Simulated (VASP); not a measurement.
Write the native input for VASP 6.6.1 that does the following.

```
Task                   : single point
Functional             : r2SCAN
Potentials or basis    : VASP PAW PBE potentials, release 64 (Cd_sv_GW, S)
Cutoff                 : 700 eV
k mesh                 : 8 × 8 × 8
Occupations            : gaussian, width 0.01 eV
Spin                   : no spin polarisation
Dipole correction      : no
Further INCAR settings : ALGO = Normal; EDIFF = 1e-06; NBANDS = 20
```

CdS:

```xyz
2
Lattice="0.0000 2.9392 3.0127 2.9392 0.0000 3.0127 2.9392 2.9392 0.0000" Properties=species:S:1:pos:R:3 pbc="T T T"
Cd    0.0000    0.0000    0.0000
S     1.4696    1.4696    1.5063
```

This cell differs from its parent crystal: uniaxial z strain +2.5%.

These files were run (other wordings do the same):

POSCAR

```
CdS
1.0
    0.0000000000      2.9392148365      3.0126952074
    2.9392148365      0.0000000000      3.0126952074
    2.9392148365      2.9392148365      0.0000000000
Cd S
1 1
Direct
    0.0000000000      0.0000000000      0.0000000000
    0.2500000000      0.2500000000      0.2500000000
```

INCAR.step1

```
PREC = Accurate
ENCUT = 700
ISMEAR = 0
SIGMA = 0.01
LREAL = F
LASPH = T
NELM = 120
NBANDS = 20
GGA = PE
ALGO = Normal
EDIFF = 1E-5
LWAVE = T
LCHARG = F
GGA_COMPAT = F
```

INCAR.step2

```
PREC = Accurate
ENCUT = 700
EDIFF = 1E-6
ISMEAR = 0
SIGMA = 0.01
LREAL = F
LASPH = T
NELM = 120
ALGO = Normal
ISIF = 2
LWAVE = F
LCHARG = F
METAGGA = R2SCAN
LMIXTAU = T
NBANDS = 20
ISTART = 1
GGA_COMPAT = F
```

KPOINTS

```
Automatic mesh
0
Gamma
  8 8 8
```

Potentials or basis: VASP PAW PBE potentials, release 64 (Cd_sv_GW, S).

The run is started by

```sh
$ cat potpaw_PBE.64/Cd_sv_GW/POTCAR potpaw_PBE.64/S/POTCAR > POTCAR
$ cp INCAR.step1 INCAR
$ mpirun -np 1 vasp_std > vasp.out
$ cp INCAR.step2 INCAR
$ mpirun -np 1 vasp_std > vasp.out
```

It gave:

```
Pressure               : -1.5 GPa
Band gap on the k mesh : 1.46 eV
```

Caveat: the cell differs from its parent crystal (uniaxial z strain +2.5%); the structure was generated, so it needn't be the stable form of CdS; the PAW data sets were made with another functional, which shifts forces and pressure a little.

Wall time 4.1 min on 1 thread of Intel(R) Xeon(R) Platinum 8259CL CPU @ 2.50GHz (Skylake/Cascade Lake) (shared host), peak memory 0.3 GiB.
